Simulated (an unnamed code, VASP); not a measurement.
GaAs: VASP beside the unnamed code

POSCAR

```
GaAs
1.0
    0.1100864723      2.8298481639      2.8298481639
    2.8298481639      0.1100864723      2.8298481639
    2.8298481639      2.8298481639      0.1100864723
Ga As
1 1
Direct
    0.0028271309      0.0028271309      0.0028271309
    0.2471728691      0.2471728691      0.2471728691
```

File INCAR.step1:

```
PREC = Accurate
ENCUT = 520
ISMEAR = 0
SIGMA = 0.01
LREAL = False
LASPH = True
NELM = 60
NBANDS = 16
GGA = PE
ALGO = Normal
EDIFF = 1E-4
LWAVE = True
LCHARG = False
```

INCAR.step2

```
PREC = Accurate
ENCUT = 520
EDIFF = 1E-6
ISMEAR = 0
SIGMA = 0.01
LREAL = False
LASPH = True
NELM = 60
ALGO = Normal
ISIF = 2
LWAVE = False
LCHARG = False
METAGGA = R2SCAN
LMIXTAU = True
NBANDS = 16
ISTART = 1
```

File KPOINTS:

```
regular mesh
0
Gamma
  8 8 8
```

Input for the unnamed code:

```yaml
crystal:
  lattice:
    - [0.1100864723, 2.8298481639, 2.8298481639]
    - [2.8298481639, 0.1100864723, 2.8298481639]
    - [2.8298481639, 2.8298481639, 0.1100864723]
  atoms:
    - { symbol: Ga, position: [0.0028271309, 0.0028271309, 0.0028271309] }
    - { symbol: As, position: [0.2471728691, 0.2471728691, 0.2471728691] }
kpoints:
  mp_grid: { grid: [8, 8, 8] }
  band_path:
    path:
      - [0.0, 0.0, 0.0]
      - [-0.5, -0.5, 0.0]
      - [-0.375, -0.375, 0.25]
      - [-0.375, 0.0, 0.375]
      - [0.0, 0.0, 0.5]
      - [-0.5, -0.25, 0.25]
    npoints: 1
hamiltonian:
  xc: r2scan
scf:
  occupations: { method: fixed }
  n_extra_bands: 4
output:
  forces: true
  stress: true
  eigenvalues: true
```

Change from the starting cell: epitaxial_111 strain -4.0%.

Alike in both runs: task single point; functional r2SCAN; k mesh 8 × 8 × 8; no spin polarisation.

|  | VASP | unnamed code |
| --- | --- | --- |
| version | VASP 6.6.1 | unnamed code |
| potentials or method | VASP PAW PBE potentials, release 64 (Ga_d, As) | plane waves, PAW |
| plane-wave cutoff (eV) | 520 | 500 |
| occupations | gaussian, width 0.01 eV | fixed |
| valence electrons in the cell | 18 | 28 |

The unnamed code gave:

- gap on the k mesh at the Fermi level (eV): 1.09
- pressure (GPa): 5.4
- traceless stress, the component that is largest in VASP (GPa): -2.68
- rms of the force components (eV/Å): 0.003

Q: What did VASP give for the same quantities?

A: gap on the k mesh at the Fermi level (eV): 1.07; pressure (GPa): 5.5; traceless stress, the component that is largest in VASP (GPa): -2.68; rms of the force components (eV/Å): 0.002.

VASP's potentials were made for PBE, not for r2SCAN. Atom by atom the forces differ by 0.001 eV/Å (rms over components). VASP's potentials hold 18 valence electrons a cell and the unnamed code's 28, so a difference there can come from the potentials and not from the codes.

Run times:

- unnamed code: 4.8 s of wall time on 2 threads of an AMD EPYC 7R13 (Zen 3), started by `dft run input.yaml --threads 2 --pin off --max-ram 29491MiB --backend cpu --events-out ev --progress --plain --runs-dir out`.

Each time is that of a single run on a host shared with other jobs, which can slow it. A time includes anything else that the run computed. The unnamed code was a development build. These times show the scale of the cost.
